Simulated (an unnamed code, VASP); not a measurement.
Two plane-wave programs on Cs3N

```
Cs N
1.0
    -2.90226    2.90226    4.27018
     2.90226   -2.90226    4.27018
     2.90226    2.90226   -4.27018
Cs N
3 1
Direct
  0.50000 0.50000 0.00000
  0.25000 0.75000 0.50000
  0.75000 0.25000 0.50000
  0.00000 0.00000 0.00000
```

Alike in both runs: functional PBE; k mesh 14 × 14 × 14; occupations gaussian, width 0.1 eV; collinear spin.

The unnamed code relaxed the structure, and its values are those at the end. VASP's run is a single point on that final structure, the one shown.

|  | VASP | unnamed code |
| --- | --- | --- |
| version | VASP 6.6.1 | unnamed code |
| potentials or method | VASP PAW PBE potentials, release 64 (Cs_sv, N) | scalar-relativistic, plane waves, PAW |
| plane-wave cutoff (eV) | 600 | 420 |
| valence electrons in the cell | 32 | 32 |

```csv
,VASP,unnamed code,unnamed code less VASP
gap on the k mesh at the Fermi level (eV),0.21,0.23,+0.020
least direct gap on the mesh (eV),0.56,0.57,+0.015
pressure (GPa),0.1,0.0,-0.10
net moment per atom (μB),0.00,0.00,0.000
```

The functional is the same, so the differences come from potentials, cutoffs and numerics. The unnamed code's warnings: seeded moment not kept.

Neither program's run includes spin-orbit coupling.

Run times:

|  | unnamed code | VASP |
| --- | --- | --- |
| wall time | 21 min | not given |
| run on | 1 thread | 4 cores (one MPI rank each) |
| processor | Intel Xeon Platinum 8259CL (Skylake/Cascade Lake) | Intel Xeon Platinum 8259CL (Skylake/Cascade Lake) |
| launch command | `dft run input.yaml --threads 1 --pin off --max-ram 2560MiB --backend cpu --events-out ev --progress --plain --runs-dir out` | `mpirun -np 4 vasp_std > vasp.out` |

Each time is that of a single run on a shared host, so it is rough. The unnamed code's time covers its whole relaxation, of 11 steps. The unnamed code was a development build. These times show the scale of the cost.
